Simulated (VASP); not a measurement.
Input of a VASP 6.6.1 run:

The input INCAR:

```
PREC     = Accurate       # precision mode
ENCUT    = 1000           # plane-wave cutoff, eV
EDIFF    = 1E-6           # SCF threshold, eV
ISMEAR   = -1             # smearing method
SIGMA    = 0.05           # smearing width, eV
LREAL    = Auto         
LASPH    = True           # aspherical terms in the spheres
NELM     = 120            # most SCF steps
ALGO     = Normal         # electronic algorithm
ISIF     = 2              # what is computed and relaxed
LWAVE    = False          # write WAVECAR
LCHARG   = False          # write CHGCAR
GGA      = PS             # functional
NBANDS   = 101            # bands
GGA_COMPAT= False
```

KPOINTS

```
Automatic mesh
0
Gamma
  1 1 1
```

File POSCAR:

```
CO2
1.0
    8.7065880000      0.0000000000      0.0000000000
    0.0000000000      8.7065880000      0.0000000000
    0.0000000000      0.0000000000      8.7065880000
C O
10 20
Direct
    0.0592842735      0.1316433141      0.5420204760
    0.0146692261      0.3336612413      0.1606245912
    0.5967131264     -0.0079785050      0.0528672110
    0.9566974226      0.6968244232      0.7429198918
    0.2652231215      0.1283494887     -0.0746667269
    0.6780958435      0.3386738879      0.7432441158
    0.5533708060      0.7009434665      0.5199629830
    0.9529860654      0.8883496673      0.1442364678
    0.3597210915      0.6557569891      0.9661868735
    0.2025034927      0.5991444840      0.3800894448
   -0.0432751779      0.1574516279      0.6245402477
    0.1617053238      0.1064496061      0.4594657849
   -0.0721798405      0.2519594661      0.2213625378
    0.1015809620      0.4157674211      0.0993590087
    0.6386859229      0.0366244243      0.1719062132
    0.5536519650     -0.0537443200     -0.0658895581
    0.9020679360      0.6069969329      0.8263167424
    1.0101162185      0.7863615863      0.6587393516
    0.2565939511      0.0932574827      0.0545956415
    0.2741070263      0.1647964824     -0.2032809858
    0.6825805540      0.2800399785      0.8637107904
    0.6724587491      0.3975453397      0.6229103565
    0.6441328339      0.7196062961      0.4233467875
    0.4624137756      0.6826352966      0.6170865083
    0.9675773443      0.8475922908      0.2709565818
    0.9375536795      0.9279206654      0.0168283508
    0.4697385792      0.5894388308      1.0043651921
    0.2494009232      0.7218969295      0.9279628464
    0.2795493803      0.6854238515      0.3121171498
    0.1260961244      0.5115962541      0.4471050243
```

Potentials or basis: VASP PAW PBE potentials, release 64 (C_h, O_h).

Command:

```bash
$ cat potpaw_PBE.64/C_h/POTCAR potpaw_PBE.64/O_h/POTCAR > POTCAR
$ mpirun -np 1 vasp_gam > vasp.out
```

Q: Estimate the pressure.

A: 0.2 GPa.

Q: Predict the largest force.

A: 0.123 eV/Å.

Stress tensor (GPa, compression positive):
```
 0.30 -0.01  0.04
-0.01  0.11 -0.05
 0.04 -0.05  0.24
```

Caveat: the k points lie up to 0.72 Å⁻¹ apart; the PAW data sets were made with another functional, which shifts forces and pressure a little.

Time and hardware: the PBEsol single point behind this (30 atoms in its input) took 4.1 min of wall time on one MPI rank of Intel Xeon Platinum 8488C (Sapphire Rapids). The host was shared, so the time is rough.
